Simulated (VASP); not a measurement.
Set up this calculation in VASP 6.6.1, as the native input.

- Task: single point
- Functional: LDA
- Potentials or basis: VASP PAW LDA potentials, release 64 (Pd, Au)
- Cutoff: 500 eV
- k mesh: 6 × 6 × 6
- Occupations: methfessel-paxton, width 0.05 eV
- Spin: no spin polarisation
- Dipole correction: no
- Further INCAR settings: ALGO = Normal; EDIFF = 1e-06; NBANDS = 30

The structure of PdAu3 lies in POSCAR:

```
PdAu3
1.0
    4.0710830000      0.0000000000      0.0000000000
    0.0000000000      4.0710830000      0.0000000000
    0.0000000000      0.0000000000      4.0710830000
Pd Au
1 3
Direct
    0.0000000000      0.0000000000      0.0000000000
    0.0000000000      0.5000000000      0.5000000000
    0.5000000000      0.0000000000      0.5000000000
    0.5000000000      0.5000000000      0.0000000000
```

One way to write it, as run:

INCAR

```
PREC     = Accurate       # precision mode
ENCUT    = 500            # plane-wave cutoff, eV
EDIFF    = 1E-6           # SCF threshold, eV
ISMEAR   = 1              # smearing method
SIGMA    = 0.05           # smearing width, eV
LREAL    = F              # projectors in reciprocal space
LASPH    = T              # aspherical terms in the spheres
NELM     = 120            # most SCF steps
ALGO     = Normal         # electronic algorithm
ISIF     = 2              # what is computed and relaxed
LWAVE    = F              # write WAVECAR
LCHARG   = F              # write CHGCAR
GGA      = CA             # functional
NBANDS   = 30             # bands
GGA_COMPAT= F
```

KPOINTS

```
regular mesh
0
Gamma
  6 6 6
```

Potentials or basis: VASP PAW LDA potentials, release 64 (Pd, Au).

Command:

```bash
$ cat potpaw_LDA.64/Pd/POTCAR potpaw_LDA.64/Au/POTCAR > POTCAR
$ mpirun -np 1 vasp_std > vasp.out
```

Results of the run:

- Pressure: -9.8 GPa
- Band gap on the k mesh: zero (an odd number of electrons rules out a gap without spin polarisation)

Caveat: the cell stands under tension; spin-orbit coupling is left out, which moves the levels of the heavy elements.

Run time: 28 s on 1 thread of Intel Xeon 8481C, on a shared host, peak memory 0.17 GiB.
